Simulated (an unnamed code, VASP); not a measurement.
**One calculation of Cu, two programs**

The input INCAR:

```
PREC = Accurate
ENCUT = 520
EDIFF = 1E-6
ISMEAR = 0
SIGMA = 0.15
LREAL = F
LASPH = T
NELM = 100
ALGO = Normal
ISIF = 2
LWAVE = F
LCHARG = F
GGA = CA
NBANDS = 12
```

Contents of KPOINTS:

```
Automatic mesh
0
Gamma
  22 22 22
```

Contents of POSCAR:

```
Cu
1.0
   -1.4273957576      1.4273957576      1.4081500000
    1.4273957576     -1.4273957576      1.4081500000
    1.4273957576      1.4273957576     -1.4081500000
Cu
1
Direct
    0.0000000000      0.0000000000      0.0000000000
```

Input for the unnamed code:

```yaml
crystal:
  lattice:
    - [-1.4273957576, 1.4273957576, 1.40815]
    - [1.4273957576, -1.4273957576, 1.40815]
    - [1.4273957576, 1.4273957576, -1.40815]
  atoms:
    - { symbol: Cu, position: [0.0, 0.0, 0.0] }
basis:
  ecutwfc: 520.0
kpoints:
  mp_grid: { grid: [22, 22, 22] }
hamiltonian:
  xc: lda
  pseudopotentials: { kind: paw, paw: { folder: soft_1 } }
scf:
  occupations: { method: gaussian, width: 0.15 }
output:
  forces: true
  stress: true
  eigenvalues: true
```

Alike in both runs: task single point; functional LDA; k mesh 22 × 22 × 22; occupations gaussian, width 0.15 eV; no spin polarisation.

|  | VASP | unnamed code |
| --- | --- | --- |
| version | VASP 6.6.1 | unnamed code |
| potentials or method | VASP PAW LDA potentials, release 64 (Cu), cutoff 520 eV | scalar-relativistic, plane waves, PAW |
| valence electrons in the cell | 11 | 19 |

The unnamed code gave:

```
gap on the k mesh at the Fermi level (eV)                     : none
pressure (GPa)                                                : -8.1
traceless stress, the component that is largest in VASP (GPa) : -0.16
```

What did VASP give for the same quantities?

gap on the k mesh at the Fermi level (eV): none; pressure (GPa): -7.3; traceless stress, the component that is largest in VASP (GPa): -0.18.

LDA's correlation is that of Perdew and Zunger in VASP and of Perdew and Wang (1992) in the unnamed code. A gap of «none» marks a metal or a gap that the smearing closes. VASP's potentials hold 11 valence electrons a cell and the unnamed code's 19, so a difference there can come from the potentials and not from the codes.

Time and hardware:

|  | unnamed code | VASP |
| --- | --- | --- |
| wall time | 3.4 s | not given |
| run on | 1 thread | 1 core |
| processor | AMD EPYC 9R45 (Zen 5) | Intel Xeon 6975P-C (Granite Rapids) |
| launch command | `dft run input.yaml --threads 1 --pin off --max-ram 2048MiB --backend cpu --events-out ev --progress --plain --runs-dir out` | `mpirun -np 1 vasp_std > vasp.out` |

Each run was timed once on a shared host, so it is rough. A time includes anything else that the run computed. The unnamed code was a development build.
